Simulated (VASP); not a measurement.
# Mg3O (L12 type) (Pm-3m) in VASP: relaxation of cell and atoms with PBE

Aim: the relaxation of cell and atoms of Mg3O (L12 type) with PBE.

All numbers are computed with VASP 6.6.1; they aren't measurements. Logs are shortened: lines on timing, memory, paths and dates and some standing lists are left out, and cuts for length are marked.

### Step 1. The cell of the first run

Symmetry: Pm-3m, No. 221, cubic system. Conventional cell: a = 4.157 Å, b = 4.157 Å, c = 4.157 Å, α = 90.00°, β = 90.00°, γ = 90.00°. O (site symmetry m-3m) has 12 Mg at 2.94 Å within 3.9 Å. Within 3.9 Å of Mg (site symmetry 4/mmm) lie 4 O at 2.94 Å and 8 Mg at 2.94 Å.

### Step 2. Relaxation of cell and atoms, PBE

INCAR reads:

```
SYSTEM = Mg3O
PREC     = Accurate       ! precision mode
ENCUT    = 600            ! plane-wave cutoff, eV
EDIFF    = 1E-7           ! SCF threshold, eV
ISMEAR   = -1             ! smearing method
SIGMA    = 0.05           ! smearing width, eV
LREAL    = .FALSE.        ! projectors in reciprocal space
LASPH    = .TRUE.         ! aspherical terms in the spheres
NELM     = 120            ! most SCF steps
ALGO     = Normal         ! electronic algorithm
ISIF     = 3              ! what is computed and relaxed
LWAVE    = .FALSE.        ! write WAVECAR
LCHARG   = .FALSE.        ! write CHGCAR
GGA      = PE             ! functional
IBRION   = 2              ! ionic algorithm
NSW      = 70             ! ionic steps
EDIFFG   = -0.005         ! ionic threshold
GGA_COMPAT= .FALSE.      
NELMIN   = 4
```

KPOINTS reads:

```
Automatic mesh
0
G
  9 9 9
  0 0 0
```

POSCAR reads:

```
Mg3O
1.0
    4.1568368459      0.0000000000      0.0000000000
    0.0000000000      4.1568368459      0.0000000000
    0.0000000000      0.0000000000      4.1568368459
O Mg
1 3
Direct
    0.0000000000      0.0000000000      0.0000000000
    0.0000000000      0.5000000000      0.5000000000
    0.5000000000      0.0000000000      0.5000000000
    0.5000000000      0.5000000000      0.0000000000
```

Potentials or basis: VASP PAW PBE potentials, release 64 (O, Mg).

Started as:

```
$ cat potpaw_PBE.64/O/POTCAR potpaw_PBE.64/Mg/POTCAR > POTCAR
$ mpirun -np 1 vasp_std > vasp.out
```

OUTCAR:

```text
SYSTEM = Mg3O
   PREC = Accurate
   ENCUT = 600
   EDIFF = 1E-7
   ISMEAR = -1
   LREAL = .FALSE.
   LASPH = .TRUE.
   NELM = 120
   ISIF = 3
   GGA = PE
   IBRION = 2
   NSW = 70
   EDIFFG = -0.005
   NELMIN = 4

 ion  position               nearest neighbor table
   1  0.000  0.000  0.000-
   2  0.000  0.500  0.500-   3 2.94   4 2.94   4 2.94   3 2.94   3 2.94   4 2.94   4 2.94   3 2.94

   3  0.500  0.000  0.500-   2 2.94   4 2.94   4 2.94   2 2.94   4 2.94   4 2.94   2 2.94   2 2.94

   4  0.500  0.500  0.000-   2 2.94   3 2.94   2 2.94   3 2.94   3 2.94   3 2.94   2 2.94   2 2.94

  LATTYP: Found a simple cubic cell.
 ALAT       =     4.1568368459

  Lattice vectors:

 A1 = (   4.1568368459,   0.0000000000,   0.0000000000)
 A2 = (   0.0000000000,   4.1568368459,   0.0000000000)
 A3 = (   0.0000000000,   0.0000000000,   4.1568368459)

Analysis of symmetry for initial positions (statically):
=====================================================================
 Subroutine PRICEL returns:
 Original cell was already a primitive cell.

 Routine SETGRP: Setting up the symmetry group for a
 simple cubic supercell.

 Subroutine GETGRP returns: Found 48 space group operations
 (whereof 48 operations were pure point group operations)
 out of a pool of 48 trial point group operations.

The static configuration has the point symmetry O_h .

Analysis of symmetry for dynamics (positions and initial velocities):
=====================================================================
 Subroutine PRICEL returns:
 Original cell was already a primitive cell.

 Routine SETGRP: Setting up the symmetry group for a
 simple cubic supercell.

 Subroutine GETGRP returns: Found 48 space group operations
 (whereof 48 operations were pure point group operations)
 out of a pool of 48 trial point group operations.

The dynamic configuration has the point symmetry O_h .

 Subroutine INISYM returns: Found 48 space group operations
 (whereof 48 operations are pure point group operations),
 and found     1 'primitive' translations

----------------------------------------------------------------------------------------

                                     Primitive cell

  volume of cell :      71.8272

  direct lattice vectors                    reciprocal lattice vectors
     4.156836846  0.000000000  0.000000000     0.240567537  0.000000000  0.000000000
     0.000000000  4.156836846  0.000000000     0.000000000  0.240567537  0.000000000
     0.000000000  0.000000000  4.156836846     0.000000000  0.000000000  0.240567537

  length of vectors
     4.156836846  4.156836846  4.156836846     0.240567537  0.240567537  0.240567537

  position of ions in fractional coordinates (direct lattice)
     0.000000000  0.000000000  0.000000000
     0.000000000  0.500000000  0.500000000
     0.500000000  0.000000000  0.500000000
     0.500000000  0.500000000  0.000000000

  ion indices of the primitive-cell ions
   primitive index   ion index
                 1           1
                 2           2
                 3           3
                 4           4

----------------------------------------------------------------------------------------

 KPOINTS: Automatic mesh

Automatic generation of k-mesh.
 Grid dimensions read from file:
 generate k-points for:    9    9    9

 Generating k-lattice:

  Cartesian coordinates                     Fractional coordinates (reciprocal lattice)
     0.026729726  0.000000000  0.000000000     0.111111111  0.000000000  0.000000000
     0.000000000  0.026729726  0.000000000     0.000000000  0.111111111  0.000000000
     0.000000000  0.000000000  0.026729726     0.000000000  0.000000000  0.111111111

  Length of vectors
     0.026729726  0.026729726  0.026729726

  Shift w.r.t. Gamma in fractional coordinates (k-lattice)
     0.000000000  0.000000000  0.000000000

 Subroutine IBZKPT returns following result:
 ===========================================

 Found     35 irreducible k-points:

 Following reciprocal coordinates:
            Coordinates               Weight
  0.000000  0.000000  0.000000      1.000000
  0.111111  0.000000  0.000000      6.000000
  0.222222  0.000000  0.000000      6.000000
  0.333333  0.000000  0.000000      6.000000
  0.444444  0.000000  0.000000      6.000000
  0.111111  0.111111  0.000000     12.000000
[... 16 lines left out ...]
  0.333333  0.333333  0.111111     24.000000
  0.444444  0.333333  0.111111     48.000000
 [... further k-points ...]
   k-points           NKPTS =     35   k-points in BZ     NKDIM =     35   number of bands    NBANDS=     10
   number of dos      NEDOS =    301   number of ions     NIONS =      4
   total plane-waves  NPLWV =  46656
   dimension x,y,z NGX =    36 NGY =   36 NGZ =   36
   dimension x,y,z NGXF=    72 NGYF=   72 NGZF=   72
   ions per type =               1   3
   NGX,Y,Z   is equivalent  to a cutoff of  14.40, 14.40, 14.40 a.u.
   NGXF,Y,Z  is equivalent  to a cutoff of  28.80, 28.80, 28.80 a.u.
 SYSTEM =  Mg3O
   PREC   = accura    normal or accurate (medium, high low for compatibility)
   ISTART =      0    job   : 0-new  1-cont  2-samecut
   ICHARG =      2    charge: 1-file 2-atom 10-const
   ISPIN  =      1    spin polarized calculation?
   LNONCOLLINEAR =      F non collinear calculations
   LSORBIT =      F    spin-orbit coupling
   LASPH  =      T    aspherical Exc in radial PAW
   ENCUT  =  600.0 eV  44.10 Ry    6.64 a.u.   8.30  8.30  8.30*2*pi/ulx,y,z
   NELM   =    120;   NELMIN=  4; NELMDL= -5     # of ELM steps
   EDIFF  = 0.1E-06   stopping-criterion for ELM
   LREAL  =      F    real-space projection
   EDIFFG = -.5E-02   stopping-criterion for IOM
   NSW    =     70    number of steps for IOM
   IBRION =      2    ionic relax: 0-MD 1-quasi-New 2-CG
   NFREE  =      1    steps in history (QN), initial steepest desc. (CG)
   ISIF   =      3    stress and relaxation
   ISYM   =      2    0-nonsym 1-usesym 2-fastsym
   POTIM  = 0.5000    time-step for ionic-motion
   TEBEG  =    0.0;   TEEND  =   0.0 temperature during run
   PSTRESS=    0.0 pullay stress
   NELECT =      12.0000    total number of electrons
   NUPDOWN=      -1.0000    fix difference up-down
   EMIN   =  10.00;   EMAX   =-10.00  energy-range for DOS
   EFERMI =   0.00;   METHOD = LEGACY
   ISMEAR =    -1;   SIGMA  =   0.05  broadening in eV -4-tet -1-fermi 0-gaus
   EFERMI_NEDOS =   21; number of points for ismear=-14 and -15
   IALGO  =     38    algorithm
   IMIX   =      4    mixing-type and parameters
     AMIX     =   0.40;   BMIX     =  1.00
     AMIX_MAG =   1.60;   BMIX_MAG =  1.00
  volume/ion in A,a.u.               =      17.96       121.18
  Fermi-wavevector in a.u.,A,eV,Ry     =   0.901652  1.703875 11.061214  0.812976
  Thomas-Fermi vector in A             =   2.024759
   LORBIT       =      0    0 simple, 1 ext, 2 COOP (PROOUT), +10 PAW based schemes
   GGA     = PE    functional components
   LHFCALC =     F    Hartree Fock is set to
   AEXX    =    0.0000 exact exchange contribution
   IVDW    =     0    specifies the selected vdW correction
   LEPSILON=     F    determine dielectric tensor
   LRPA    =     F    only Hartree local field effects (RPA)
 conjugate gradient relaxation of ions
 non-spin polarized calculation
  energy-cutoff  :      600.00
  volume of cell :       71.83
 maximum number of plane-waves:      2429
 NGX is ok and might be reduce to    36

--------------------------------------- Ionic step        1  -------------------------------------------

 number of electron      11.9999998 magnetization

 Free energy of the ion-electron system (eV)
  ---------------------------------------------------
  ext. energy  EPLUGINS =         0.00000000
  ---------------------------------------------------
  free energy    TOTEN  =        -9.94898138 eV

  energy without entropy =       -9.93569335  energy(sigma->0) =       -9.94233736

------------------------ aborting loop because EDIFF is reached ----------------------------------------

  FORCE on cell =-STRESS in cart. coord.  units (eV):
  Direction    XX          YY          ZZ          XY          YZ          ZX
  --------------------------------------------------------------------------------------
  -------------------------------------------------------------------------------------
  Total       -0.6206605     -0.6206605     -0.6206605      0.0000000      0.0000000      0.0000000
  in kB      -13.8444514    -13.8444514    -13.8444514      0.0000000      0.0000000      0.0000000
  external PRESSURE =     -13.8444514 kB  Pullay stress =       0.0000000 kB
[... 61 lines left out ...]
  energy  without entropy=       -9.9445925305  energy(sigma->0) =       -9.95110346

--------------------------------------- Ionic step        3  -------------------------------------------

 number of electron      11.9999996 magnetization

 Free energy of the ion-electron system (eV)
  ---------------------------------------------------
  ext. energy  EPLUGINS =         0.00000000
  ---------------------------------------------------
  free energy    TOTEN  =        -9.95807062 eV

  energy without entropy =       -9.94512194  energy(sigma->0) =       -9.95159628

 E-fermi :   3.3420     XC(G=0):  -9.0836

 val. band max:        3.3406999783   @ k =   0.2222   0.1111   0.0000
 cond. band min:       3.3529567658   @ k =   0.3333   0.3333   0.3333
 fundamental gap:      0.0122567875
 Fermi energy:         3.3419569320

 k-point     1 :       0.0000    0.0000    0.0000
  band No.  band energies     occupation
      1     -13.9938      2.00000
      2      -2.8757      2.00000
      3       0.1135      2.00000
      4       0.1135      2.00000
      5       0.1135      2.00000
      6       5.5109      0.00000
      7       5.5109      0.00000
      8       5.6923      0.00000
      9       5.6923      0.00000
     10       5.6923      0.00000
[... 287 lines left out ...]
 k-point    24 :       0.4444    0.3333    0.1111
  band No.  band energies     occupation
      1     -13.8997      2.00000
      2      -1.9436      2.00000
      3      -1.0765      2.00000
      4       0.2355      2.00000
      5       0.5012      2.00000
      6       2.6426      2.00000
      7       3.8616      0.00006
      8       5.2012      0.00000
      9       5.6915      0.00000
     10       7.5305      0.00000

 [... further k-points ...]

------------------------ aborting loop because EDIFF is reached ----------------------------------------

  FORCE on cell =-STRESS in cart. coord.  units (eV):
  Direction    XX          YY          ZZ          XY          YZ          ZX
  --------------------------------------------------------------------------------------
  -------------------------------------------------------------------------------------
  Total       -0.0044557     -0.0044557     -0.0044557      0.0000000     -0.0000000      0.0000000
  in kB       -0.1022866     -0.1022866     -0.1022866      0.0000000     -0.0000000      0.0000000
  external PRESSURE =      -0.1022866 kB  Pullay stress =       0.0000000 kB
[... 19 lines left out ...]
  FREE ENERGIE OF THE ION-ELECTRON SYSTEM (eV)
  ---------------------------------------------------
  free  energy   TOTEN  =        -9.9580706228 eV

  energy  without entropy=       -9.9451219391  energy(sigma->0) =       -9.95159628

 reached required accuracy - stopping structural energy minimisation
```

It took 2 min on 1 thread of Intel Xeon (Emerald Rapids), shared host; peak memory 0.23 GiB.

What came out:

* Free energy: -9.9581 eV
* Relaxed volume: 17.45 Å³/atom
* Relaxed cell: a = 4.117 Å, b = 4.117 Å, c = 4.117 Å, α = 90.00°, β = 90.00°, γ = 90.00°
* Space group after relaxing (to 0.1 Å): Pm-3m (No. 221)
* Energy gained by relaxing: 2.3 meV/atom
* Ionic steps: 3
* Pressure after relaxing: 0.0 GPa
* Band gap on the k mesh: zero (bands 6 and 7 overlap by 2.81 eV)

The path:
| step | energy change (eV) | largest force (eV/Å) | pressure (GPa) | volume (Å³) |
| --- | --- | --- | --- | --- |
| 1 | 0.0000 | 0.0000 | -1.38 | 71.83 |
| 2 | -0.0086 | 0.0000 | -0.32 | 70.23 |
| 3 | -0.0091 | 0.0000 | -0.01 | 69.79 |

Final structure:
```xyz
4
Lattice="4.1172 0.0000 0.0000 0.0000 4.1172 0.0000 0.0000 0.0000 4.1172" Properties=species:S:1:pos:R:3 pbc="T T T"
O     0.0000    0.0000    0.0000
Mg    0.0000    2.0586    2.0586
Mg    2.0586    0.0000    2.0586
Mg    2.0586    2.0586    0.0000
```

Levels at points of the mesh, in eV from the Fermi level:
```tsv
k point	band 4	band 5	band 6	band 7	band 8	band 9
(0.00, 0.00, 0.00)	-3.23	-3.23	2.17	2.17	2.35	2.35
```
